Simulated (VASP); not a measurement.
# GaN (P6_3mc) in VASP: further runs

The runs below take GaN through single point, relaxation of cell and atoms, with PBEsol.

All numbers are computed with VASP 6.6.1; they aren't measurements. Logs are shortened: lines on timing, memory, paths and dates and some standing lists are left out, and cuts for length are marked.

### 1 The cell of the first run

The structure is hexagonal, space group P6_3mc (No. 186). Conventional cell: a = 3.183 Å, b = 3.183 Å, c = 5.185 Å, α = 90.00°, β = 90.00°, γ = 120.00°. Within 2.6 Å of Ga (site symmetry 3m) lie 4 N at 1.95 Å. N (site symmetry 3m) has 4 Ga at 1.95 Å within 2.6 Å.

### 2 Single point, PBEsol

Input file INCAR:

```
SYSTEM = GaN
PREC = Accurate
ENCUT = 520
EDIFF = 1E-7
ISMEAR = 0
SIGMA = 0.02
LREAL = .FALSE.
LASPH = .TRUE.
NELM = 60
ALGO = Normal
ISIF = 2
LWAVE = .FALSE.
LCHARG = .FALSE.
GGA = PS
NBANDS = 26
```

Input file KPOINTS:

```
Automatic mesh
0
G
  12 12 6
  0 0 0
```

Input file POSCAR:

```
GaN
1.0
    3.1825751771      0.0000000000      0.0000000000
   -1.5912875885      2.7561909528      0.0000000000
    0.0000000000      0.0000000000      5.1853899139
Ga N
2 2
Direct
    0.3333333333      0.6666666667      0.0016924057
    0.6666666667      0.3333333333      0.5016924057
    0.3333333333      0.6666666667      0.3783075943
    0.6666666667      0.3333333333      0.8783075943
```

Potentials or basis: VASP PAW PBE potentials, release 64 (Ga_d, N).

Launch:

```bash
> cat potpaw_PBE.64/Ga_d/POTCAR potpaw_PBE.64/N/POTCAR > POTCAR
> mpirun -np 1 vasp_std > vasp.out
```

OUTCAR:

```text
SYSTEM = GaN
   PREC = Accurate
   ENCUT = 520
   EDIFF = 1E-7
   ISMEAR = 0
   LREAL = .FALSE.
   LASPH = .TRUE.
   NELM = 60
   ISIF = 2
   GGA = PS

 ion  position               nearest neighbor table
   1  0.333  0.667  0.002-   4 1.95   4 1.95   4 1.95   3 1.95
   2  0.667  0.333  0.502-   3 1.95   3 1.95   3 1.95   4 1.95
   3  0.333  0.667  0.378-   2 1.95   2 1.95   2 1.95   1 1.95
   4  0.667  0.333  0.878-   1 1.95   1 1.95   1 1.95   2 1.95

  LATTYP: Found a hexagonal cell.
 ALAT       =     3.1825751771
 C/A-ratio  =     1.6293063401

  Lattice vectors:

 A1 = (   3.1825751771,   0.0000000000,   0.0000000000)
 A2 = (  -1.5912875885,   2.7561909528,   0.0000000000)
 A3 = (   0.0000000000,   0.0000000000,   5.1853899139)

Analysis of symmetry for initial positions (statically):
=====================================================================
 Subroutine PRICEL returns:
 Original cell was already a primitive cell.

 Routine SETGRP: Setting up the symmetry group for a
 hexagonal supercell.

 Subroutine GETGRP returns: Found 12 space group operations
 (whereof  6 operations were pure point group operations)
 out of a pool of 24 trial point group operations.

The static configuration has the point symmetry C_3v.
 The point group associated with its full space group is C_6v.

Analysis of symmetry for dynamics (positions and initial velocities):
=====================================================================
 Subroutine PRICEL returns:
 Original cell was already a primitive cell.

 Routine SETGRP: Setting up the symmetry group for a
 hexagonal supercell.

 Subroutine GETGRP returns: Found 12 space group operations
 (whereof  6 operations were pure point group operations)
 out of a pool of 24 trial point group operations.

The dynamic configuration has the point symmetry C_3v.
 The point group associated with its full space group is C_6v.

 Subroutine INISYM returns: Found 12 space group operations
 (whereof  6 operations are pure point group operations),
 and found     1 'primitive' translations

----------------------------------------------------------------------------------------

                                     Primitive cell

  volume of cell :      45.4851

  direct lattice vectors                    reciprocal lattice vectors
     3.182575177  0.000000000  0.000000000     0.314210959  0.181409782  0.000000000
    -1.591287588  2.756190953  0.000000000     0.000000000  0.362819564  0.000000000
     0.000000000  0.000000000  5.185389914     0.000000000  0.000000000  0.192849529

  length of vectors
     3.182575177  3.182575177  5.185389914     0.362819564  0.362819564  0.192849529

  position of ions in fractional coordinates (direct lattice)
     0.333333333  0.666666667  0.001692406
     0.666666667  0.333333333  0.501692406
     0.333333333  0.666666667  0.378307594
     0.666666667  0.333333333  0.878307594

  ion indices of the primitive-cell ions
   primitive index   ion index
                 1           1
                 2           2
                 3           3
                 4           4

----------------------------------------------------------------------------------------

 KPOINTS: Automatic mesh

Automatic generation of k-mesh.
 Grid dimensions read from file:
 generate k-points for:   12   12    6

 Generating k-lattice:

  Cartesian coordinates                     Fractional coordinates (reciprocal lattice)
     0.026184247  0.015117482  0.000000000     0.083333333 -0.000000000  0.000000000
     0.000000000  0.030234964  0.000000000     0.000000000  0.083333333  0.000000000
     0.000000000  0.000000000  0.032141588     0.000000000  0.000000000  0.166666667

  Length of vectors
     0.030234964  0.030234964  0.032141588

  Shift w.r.t. Gamma in fractional coordinates (k-lattice)
     0.000000000  0.000000000  0.000000000

 Subroutine IBZKPT returns following result:
 ===========================================

 Found     76 irreducible k-points:

 Following reciprocal coordinates:
            Coordinates               Weight
  0.000000  0.000000  0.000000      1.000000
  0.083333 -0.000000  0.000000      6.000000
  0.166667 -0.000000  0.000000      6.000000
  0.250000 -0.000000  0.000000      6.000000
  0.333333 -0.000000  0.000000      6.000000
  0.416667 -0.000000  0.000000      6.000000
[... 16 lines left out ...]
  0.250000 -0.000000  0.166667     12.000000
  0.333333 -0.000000  0.166667     12.000000
 [... further k-points ...]
   k-points           NKPTS =     76   k-points in BZ     NKDIM =     76   number of bands    NBANDS=     26
   number of dos      NEDOS =    301   number of ions     NIONS =      4
   total plane-waves  NPLWV =  23040
   dimension x,y,z NGX =    24 NGY =   24 NGZ =   40
   dimension x,y,z NGXF=    48 NGYF=   48 NGZF=   80
   ions per type =               2   2
   NGX,Y,Z   is equivalent  to a cutoff of  12.54, 12.54, 12.82 a.u.
   NGXF,Y,Z  is equivalent  to a cutoff of  25.07, 25.07, 25.65 a.u.
 SYSTEM =  GaN
   PREC   = accura    normal or accurate (medium, high low for compatibility)
   ISTART =      0    job   : 0-new  1-cont  2-samecut
   ICHARG =      2    charge: 1-file 2-atom 10-const
   ISPIN  =      1    spin polarized calculation?
   LNONCOLLINEAR =      F non collinear calculations
   LSORBIT =      F    spin-orbit coupling
   LASPH  =      T    aspherical Exc in radial PAW
   ENCUT  =  520.0 eV  38.22 Ry    6.18 a.u.   5.92  5.92  9.64*2*pi/ulx,y,z
   NELM   =     60;   NELMIN=  2; NELMDL= -5     # of ELM steps
   EDIFF  = 0.1E-06   stopping-criterion for ELM
   LREAL  =      F    real-space projection
   EDIFFG = 0.1E-05   stopping-criterion for IOM
   NSW    =      0    number of steps for IOM
   IBRION =     -1    ionic relax: 0-MD 1-quasi-New 2-CG
   NFREE  =      0    steps in history (QN), initial steepest desc. (CG)
   ISIF   =      2    stress and relaxation
   ISYM   =      2    0-nonsym 1-usesym 2-fastsym
   POTIM  = 0.5000    time-step for ionic-motion
   TEBEG  =    0.0;   TEEND  =   0.0 temperature during run
   PSTRESS=    0.0 pullay stress
   NELECT =      36.0000    total number of electrons
   NUPDOWN=      -1.0000    fix difference up-down
   EMIN   =  10.00;   EMAX   =-10.00  energy-range for DOS
   EFERMI =   0.00;   METHOD = LEGACY
   ISMEAR =     0;   SIGMA  =   0.02  broadening in eV -4-tet -1-fermi 0-gaus
   EFERMI_NEDOS =   21; number of points for ismear=-14 and -15
   IALGO  =     38    algorithm
   IMIX   =      4    mixing-type and parameters
     AMIX     =   0.40;   BMIX     =  1.00
     AMIX_MAG =   1.60;   BMIX_MAG =  1.00
  volume/ion in A,a.u.               =      11.37        76.74
  Fermi-wavevector in a.u.,A,eV,Ry     =   1.514325  2.861660 31.200626  2.293181
  Thomas-Fermi vector in A             =   2.623998
   LORBIT       =      0    0 simple, 1 ext, 2 COOP (PROOUT), +10 PAW based schemes
   GGA     = PS    functional components
   LHFCALC =     F    Hartree Fock is set to
   AEXX    =    0.0000 exact exchange contribution
   IVDW    =     0    specifies the selected vdW correction
   LEPSILON=     F    determine dielectric tensor
   LRPA    =     F    only Hartree local field effects (RPA)
 non-spin polarized calculation
 Gauss-broadening in eV      SIGMA  =   0.02
  energy-cutoff  :      520.00
  volume of cell :       45.49
 maximum number of plane-waves:      1248
 NGX is ok and might be reduce to    24
   NGX = 11   NGY = 11   NGZ = 19

 number of electron      35.9999995 magnetization

 Free energy of the ion-electron system (eV)
  ---------------------------------------------------
  ext. energy  EPLUGINS =         0.00000000
  ---------------------------------------------------
  free energy    TOTEN  =       -26.26861353 eV

  energy without entropy =      -26.26861353  energy(sigma->0) =      -26.26861353

 E-fermi :   5.3757     XC(G=0): -11.9285

 val. band max:        5.2361724874   @ k =   0.0000   0.0000   0.0000
 cond. band min:       7.1301761433   @ k =   0.0000   0.0000   0.0000
 fundamental gap:      1.8940036558
 Fermi energy:         5.3757469697

 k-point     1 :       0.0000    0.0000    0.0000
  band No.  band energies     occupation
      1     -10.7812      2.00000
      2      -9.8121      2.00000
      3      -8.1687      2.00000
      4      -8.1529      2.00000
      5      -8.1529      2.00000
      6      -8.0901      2.00000
[... 18 lines left out ...]
     25      16.8896      0.00000
     26      16.8896      0.00000

 k-point     2 :       0.0833   -0.0000    0.0000
  band No.  band energies     occupation
      1     -10.7103      2.00000
      2      -9.7932      2.00000
      3      -8.1625      2.00000
      4      -8.1425      2.00000
      5      -8.1312      2.00000
      6      -8.0825      2.00000
[... 18 lines left out ...]
     25      16.5311      0.00000
     26      17.0462      0.00000

 k-point     3 :       0.1667   -0.0000    0.0000
  band No.  band energies     occupation
      1     -10.5166      2.00000
      2      -9.7468      2.00000
      3      -8.1379      2.00000
      4      -8.1172      2.00000
      5      -8.0750      2.00000
      6      -8.0440      2.00000
[... 18 lines left out ...]
     25      16.5414      0.00000
     26      17.4080      0.00000

 k-point     4 :       0.2500   -0.0000    0.0000
  band No.  band energies     occupation
      1     -10.2581      2.00000
      2      -9.6956      2.00000
      3      -8.1122      2.00000
      4      -8.0921      2.00000
      5      -8.0278      2.00000
      6      -7.9851      2.00000
[... 18 lines left out ...]
     25      16.5642      0.00000
     26      17.8902      0.00000
[... 496 lines left out ...]
      1     -10.4438      2.00000
      2      -9.7703      2.00000
      3      -8.1342      2.00000
      4      -8.1138      2.00000
      5      -8.0765      2.00000
      6      -8.0447      2.00000
[... 18 lines left out ...]
     25      16.1407      0.00000
     26      17.1962      0.00000

 k-point    23 :       0.2500   -0.0000    0.1667
  band No.  band energies     occupation
      1     -10.1993      2.00000
      2      -9.7097      2.00000
      3      -8.1128      2.00000
      4      -8.0856      2.00000
      5      -8.0415      2.00000
      6      -7.9928      2.00000
[... 18 lines left out ...]
     25      16.2469      0.00000
     26      17.7202      0.00000

 k-point    24 :       0.3333   -0.0000    0.1667
  band No.  band energies     occupation
      1      -9.9790      2.00000
      2      -9.6643      2.00000
      3      -8.1046      2.00000
      4      -8.0692      2.00000
      5      -8.0135      2.00000
      6      -7.9428      2.00000
[... 18 lines left out ...]
     25      16.4726      0.00000
     26      18.2928      0.00000

 [... further k-points ...]

------------------------ aborting loop because EDIFF is reached ----------------------------------------

  FORCE on cell =-STRESS in cart. coord.  units (eV):
  Direction    XX          YY          ZZ          XY          YZ          ZX
  --------------------------------------------------------------------------------------
  -------------------------------------------------------------------------------------
  Total       -0.0613977     -0.0613977     -0.0496671     -0.0000000      0.0000000      0.0000000
  in kB       -2.1626855     -2.1626855     -1.7494829     -0.0000000      0.0000000      0.0000000
  external PRESSURE =      -2.0249513 kB  Pullay stress =       0.0000000 kB

 VOLUME and BASIS-vectors are now :
 -----------------------------------------------------------------------------
  energy-cutoff  :      520.00
  volume of cell :       45.49
      direct lattice vectors                 reciprocal lattice vectors
     3.182575177  0.000000000  0.000000000     0.314210959  0.181409782  0.000000000
    -1.591287588  2.756190953  0.000000000     0.000000000  0.362819564  0.000000000
     0.000000000  0.000000000  5.185389914     0.000000000  0.000000000  0.192849529

 POSITION                                       TOTAL-FORCE (eV/Angst)
 -----------------------------------------------------------------------------------
     -0.00000      1.83746      0.00878         0.000000      0.000000      0.000053
      1.59129      0.91873      2.60147        -0.000000     -0.000000      0.000053
     -0.00000      1.83746      1.96167        -0.000000      0.000000     -0.000053
      1.59129      0.91873      4.55437         0.000000     -0.000000     -0.000053
 -----------------------------------------------------------------------------------
    total drift:                               -0.000001     -0.000002      0.001052

  FREE ENERGIE OF THE ION-ELECTRON SYSTEM (eV)
  ---------------------------------------------------
  free  energy   TOTEN  =       -26.2686135275 eV

  energy  without entropy=      -26.2686135275  energy(sigma->0) =      -26.26861353
```

Run time: 74 s. Hardware: 1 thread of Intel Xeon Platinum 8259CL at 2.50GHz (Skylake/Cascade Lake), shared host; peak memory 0.21 GiB.

Results:

```
Free energy            : -26.2686 eV
Pressure               : -0.2 GPa
Band gap on the k mesh : 1.89 eV, direct
```

Caveat: the PAW data sets were made with another functional, which shifts forces and pressure a little. As with any semilocal functional, this PBEsol gap is likely too small.

[end of part 1 of 2]
